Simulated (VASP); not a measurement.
Set up this calculation in VASP 6.6.1, as the native input.

| Item | Value |
| --- | --- |
| Task | single point |
| Functional | LDA |
| Potentials or basis | VASP PAW LDA potentials, release 64 (Na_pv) |
| Cutoff | 520 eV |
| k mesh | 11 × 11 × 3 |
| Occupations | fermi-dirac, width 0.1 eV |
| Spin | no spin polarisation |
| Dipole correction | no |
| Further INCAR settings | ALGO = Normal; EDIFF = 1e-06; NBANDS = 22 |

The structure of Na lies in POSCAR:

```
Na
1.0
    3.6726610415      0.0000000000      0.0000000000
   -1.8363305208      3.1806177615      0.0000000000
    0.0000000000      0.0000000000     11.9221335142
Na
4
Direct
    0.0000000000      0.0000000000      0.0000000000
    0.0000000000      0.0000000000      0.5000000000
    0.3333333333      0.6666666667      0.2500000000
    0.6666666667      0.3333333333      0.7500000000
```

This isn't the form of Na at room conditions, which is bcc.

One way to write it, as run:

INCAR

```
PREC = Accurate ; ENCUT = 520
EDIFF = 1E-6 ; ISMEAR = -1
SIGMA = 0.1 ; LREAL = False
LASPH = True ; NELM = 100
ALGO = Normal ; ISIF = 2
LWAVE = False ; LCHARG = True
LELF = True ; LVHAR = True
NBANDS = 22
```

KPOINTS

```
regular mesh
0
Gamma
  11 11 3
```

Potentials or basis: VASP PAW LDA potentials, release 64 (Na_pv).

Launch:

```console
$ cat potpaw_LDA.64/Na_pv/POTCAR > POTCAR
$ mpirun -np 1 vasp_std > vasp.out
```

It gave:

```json
{"Pressure": "-0.3 GPa", "Band gap on the k mesh": "zero (bands 14 and 15 overlap by 3.53 eV)"}
```

Run time: 120 s on 1 thread of Intel Xeon 8259CL, with other jobs on the host, peak memory 0.23 GiB.
